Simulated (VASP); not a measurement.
# Li3MnH (Pm-3m) in VASP: single point with PBE

Aim: the single point of Li3MnH with PBE.

All numbers are computed with VASP 6.6.1; they aren't measurements. Logs are shortened: lines on timing, memory, paths and dates and some standing lists are left out, and cuts for length are marked.

## Step 1: The cell of the first run

Symmetry: Pm-3m, No. 221, cubic system. Conventional cell: a = 3.916 Å, b = 3.916 Å, c = 3.916 Å, α = 90.00°, β = 90.00°, γ = 90.00°. Li (site symmetry 4/mmm) has 2 H at 1.96 Å within 2.6 Å. Mn (site symmetry m-3m) has 12 Li at 2.77 Å and 8 H at 3.39 Å within 3.6 Å. Within 2.6 Å of H (site symmetry m-3m) lie 6 Li at 1.96 Å.

The cell was generated, and may not be a known phase.

## Step 2: Single point, PBE, collinear spin, ferromagnetic start

Input file INCAR:

```
SYSTEM = Li3MnH
PREC = Accurate ; ENCUT = 750
EDIFF = 1E-6 ; ISMEAR = 0
SIGMA = 0.1 ; LREAL = .FALSE.
LASPH = .TRUE. ; NELM = 200
ALGO = Normal ; ISIF = 2
LWAVE = .FALSE. ; LCHARG = .FALSE.
ISPIN = 2 ; MAGMOM = 0 0 0 4 0
LORBIT = 11 ; LMAXMIX = 4
GGA = PE ; NBANDS = 24
GGA_COMPAT = .FALSE.
```

Input file KPOINTS:

```
regular mesh
0
G
  4 4 4
  0 0 0
```

Input file POSCAR:

```
Li3MnH
1.0
    3.9162261000      0.0000000000      0.0000000000
    0.0000000000      3.9162261000      0.0000000000
    0.0000000000      0.0000000000      3.9162261000
Li Mn H
3 1 1
Direct
    0.0000000000      0.5000000000      0.5000000000
    0.5000000000      0.0000000000      0.5000000000
    0.5000000000      0.5000000000      0.0000000000
    0.0000000000      0.0000000000      0.0000000000
    0.5000000000      0.5000000000      0.5000000000
```

Potentials or basis: VASP PAW PBE potentials, release 64 (Li_sv, Mn_pv, H).

Launch:

```sh
$ cat potpaw_PBE.64/Li_sv/POTCAR potpaw_PBE.64/Mn_pv/POTCAR potpaw_PBE.64/H/POTCAR > POTCAR
$ mpirun -np 1 vasp_std > vasp.out
```

OUTCAR:

```text
SYSTEM = Li3MnH
   PREC = Accurate
   ENCUT = 750
   EDIFF = 1E-6
   ISMEAR = 0
   LREAL = .FALSE.
   LASPH = .TRUE.
   NELM = 200
   ISIF = 2
   ISPIN = 2
   LORBIT = 11
   GGA = PE

 ion  position               nearest neighbor table
   1  0.000  0.500  0.500-   4 2.77   4 2.77   4 2.77   4 2.77
   2  0.500  0.000  0.500-   4 2.77   4 2.77   4 2.77   4 2.77
   3  0.500  0.500  0.000-   4 2.77   4 2.77   4 2.77   4 2.77
   4  0.000  0.000  0.000-   1 2.77   2 2.77   3 2.77   1 2.77   2 2.77   1 2.77   3 2.77   1 2.77
                             2 2.77   3 2.77   2 2.77   3 2.77
   5  0.500  0.500  0.500-

  LATTYP: Found a simple cubic cell.
 ALAT       =     3.9162261000

  Lattice vectors:

 A1 = (   3.9162261000,   0.0000000000,   0.0000000000)
 A2 = (   0.0000000000,   3.9162261000,   0.0000000000)
 A3 = (   0.0000000000,   0.0000000000,   3.9162261000)

Analysis of symmetry for initial positions (statically):
=====================================================================
 Subroutine PRICEL returns:
 Original cell was already a primitive cell.

 Routine SETGRP: Setting up the symmetry group for a
 simple cubic supercell.

 Subroutine GETGRP returns: Found 48 space group operations
 (whereof 48 operations were pure point group operations)
 out of a pool of 48 trial point group operations.

The static configuration has the point symmetry O_h .

Analysis of symmetry for dynamics (positions and initial velocities):
=====================================================================
 Subroutine PRICEL returns:
 Original cell was already a primitive cell.

 Routine SETGRP: Setting up the symmetry group for a
 simple cubic supercell.

 Subroutine GETGRP returns: Found 48 space group operations
 (whereof 48 operations were pure point group operations)
 out of a pool of 48 trial point group operations.

The dynamic configuration has the point symmetry O_h .

Analysis of structural, dynamic, and magnetic symmetry:
=====================================================================
 Subroutine PRICEL returns:
 Original cell was already a primitive cell.

 Routine SETGRP: Setting up the symmetry group for a
 simple cubic supercell.

 Subroutine GETGRP returns: Found 48 space group operations
 (whereof 48 operations were pure point group operations)
[... 119 lines left out ...]
   LHFCALC =     F    Hartree Fock is set to
   AEXX    =    0.0000 exact exchange contribution
   IVDW    =     0    specifies the selected vdW correction
   LEPSILON=     F    determine dielectric tensor
   LRPA    =     F    only Hartree local field effects (RPA)
 spin polarized calculation
 Gauss-broadening in eV      SIGMA  =   0.10
  energy-cutoff  :      750.00
  volume of cell :       60.06
 maximum number of plane-waves:      2826
 NGX is ok and might be reduce to    36

 number of electron      22.9999997 magnetization       3.8965648

 Free energy of the ion-electron system (eV)
  ---------------------------------------------------
  ext. energy  EPLUGINS =         0.00000000
  ---------------------------------------------------
  free energy    TOTEN  =       -17.03542385 eV

  energy without entropy =      -17.01423208  energy(sigma->0) =      -17.02482796

 E-fermi :   2.9882     XC(G=0):  -9.1775

 val. band max:        2.9745696170   @ k =   0.5000   0.2500   0.0000
 cond. band min:       2.9977084138   @ k =   0.0000   0.0000   0.0000
 fundamental gap:      0.0231387968
 Fermi energy:         2.9881915042

 spin component 1

 k-point     1 :       0.0000    0.0000    0.0000
  band No.  band energies     occupation
      1     -47.0238      1.00000
      2     -47.0238      1.00000
      3     -47.0238      1.00000
      4     -42.5352      1.00000
      5     -42.4766      1.00000
      6     -42.4766      1.00000
[... 249 lines left out ...]
     22      18.4249      0.00000
     23      18.4249      0.00000
 Fermi energy:         2.9881915042

 spin component 2

 k-point     1 :       0.0000    0.0000    0.0000
  band No.  band energies     occupation
      1     -42.9146      1.00000
      2     -42.9146      1.00000
      3     -42.9146      1.00000
      4     -42.5686      1.00000
      5     -42.5092      1.00000
      6     -42.5092      1.00000
[... 249 lines left out ...]
     22      18.3208      0.00000
     23      18.3208      0.00000
 [bands above 23 left out]

------------------------ aborting loop because EDIFF is reached ----------------------------------------

  FORCE on cell =-STRESS in cart. coord.  units (eV):
  Direction    XX          YY          ZZ          XY          YZ          ZX
  --------------------------------------------------------------------------------------
  -------------------------------------------------------------------------------------
  Total        1.3185665      1.3185665      1.3185665     -0.0000000     -0.0000000      0.0000000
  in kB       35.1729954     35.1729954     35.1729954     -0.0000000     -0.0000000      0.0000000
  external PRESSURE =      35.1729954 kB  Pullay stress =       0.0000000 kB

 VOLUME and BASIS-vectors are now :
 -----------------------------------------------------------------------------
  energy-cutoff  :      750.00
  volume of cell :       60.06
      direct lattice vectors                 reciprocal lattice vectors
     3.916226100  0.000000000  0.000000000     0.255347872  0.000000000  0.000000000
     0.000000000  3.916226100  0.000000000     0.000000000  0.255347872  0.000000000
     0.000000000  0.000000000  3.916226100     0.000000000  0.000000000  0.255347872

 POSITION                                       TOTAL-FORCE (eV/Angst)
 -----------------------------------------------------------------------------------
      0.00000      1.95811      1.95811         0.000000      0.000000      0.000000
      1.95811      0.00000      1.95811         0.000000      0.000000      0.000000
      1.95811      1.95811      0.00000         0.000000      0.000000      0.000000
      0.00000      0.00000      0.00000         0.000000      0.000000      0.000000
      1.95811      1.95811      1.95811         0.000000      0.000000      0.000000
 -----------------------------------------------------------------------------------
    total drift:                                0.000000      0.000000      0.000000

  FREE ENERGIE OF THE ION-ELECTRON SYSTEM (eV)
  ---------------------------------------------------
  free  energy   TOTEN  =       -17.0354238464 eV

  energy  without entropy=      -17.0142320772  energy(sigma->0) =      -17.02482796

 total charge

# of ion       s       p       d       tot
------------------------------------------
    1        2.034   0.076   0.000   2.110
    2        2.034   0.076   0.000   2.110
    3        2.034   0.076   0.000   2.110
    4        0.370   6.137   4.904  11.411
    5        0.515   0.005   0.000   0.520
--------------------------------------------------
tot          6.987   6.370   4.904  18.262

 magnetization (x)

# of ion       s       p       d       tot
------------------------------------------
    1       -0.005  -0.009   0.000  -0.015
    2       -0.005  -0.009   0.000  -0.015
    3       -0.005  -0.009   0.000  -0.015
    4        0.062  -0.015   3.868   3.915
    5        0.021  -0.001   0.000   0.020
--------------------------------------------------
tot          0.067  -0.044   3.868   3.891
```

stdout:

```text
POSCAR found type information on POSCAR LiMnH
 POSCAR found :  3 types and       5 ions
 scaLAPACK will be used
 LDA part: xc-table for (Slater+PW92), standard interpolation
 POSCAR, INCAR and KPOINTS ok, starting setup
 FFT: planning ... GRIDC
 FFT: planning ... GRID_SOFT
 FFT: planning ... GRID
 WAVECAR not read
 entering main loop
```

It took 46 s on 1 thread of Intel Xeon (Emerald Rapids), shared host; peak memory 0.25 GiB.

What came out:

- Free energy: -17.0354 eV
- Pressure: 3.5 GPa
- Net moment: 3.90 μB per cell
- Site moments: Li -0.01; Mn +3.92; H +0.02 μB
- Valence electrons inside the program's atomic spheres: Li 2.11; Mn 11.41; H 0.52

Caveat: the k points lie up to 0.40 Å⁻¹ apart.
